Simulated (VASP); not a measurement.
Runs of VASP 6.6.1 on CoO. The structure is that of space group F-43m (No. 216), or close to it. The cells are those of the table. 

```csv
potentials or basis,cell,cutoff (eV),smearing,gap on the mesh (eV),pressure (GPa),moment (μB)
"VASP PAW PBE potentials, release 64 (Co_sv, O_h)","a = 3.314 Å, angles 60.0°, 2 atoms",1340,gaussian 0.024 eV,none,-12.5,(c)
"VASP PAW PBE potentials, release 64 (Co_sv, O)","a = 3.314 Å, angles 60.0°, 2 atoms",700,fermi-dirac 0.05 eV,none,(a),(b)
"VASP PAW PBE potentials, release 64 (Co_sv, O_h)","a = 3.270 Å, angles 60.0°, 2 atoms",1340,fermi-dirac 0.05 eV,none,-8.9,2.94
"VASP PAW PBE potentials, release 64 (Co_sv, O_h)","a = 3.247 Å, angles 60.0°, 2 atoms",1340,fermi-dirac 0.05 eV,none,-6.8,2.91
```

Alike in all rows: task single point; level PBE; spin collinear, ferromagnetic start; k mesh 10 × 10 × 10.

Problem. Fill in the values left out.

Solution. (a) -12.9; (b) 2.98; (c) 2.99.

Caveats: the cell stands under tension; a cell with one magnetic atom can't hold antiferromagnetic order, which such compounds often take; semilocal functionals often make such compounds metallic where correlation or magnetic order opens a gap, which also shifts bond lengths.

A gap of «none» marks levels without a gap at the run's occupations.

Timing: 4 timed runs behind this (PBE single point; inputs of 2 atoms) took 2.5 to 3.4 min of wall time each, on one MPI rank of various AMD EPYC and Intel Xeon processors. Launch command: `mpirun -np 1 vasp_std > vasp.out`. The hosts were shared with other jobs.
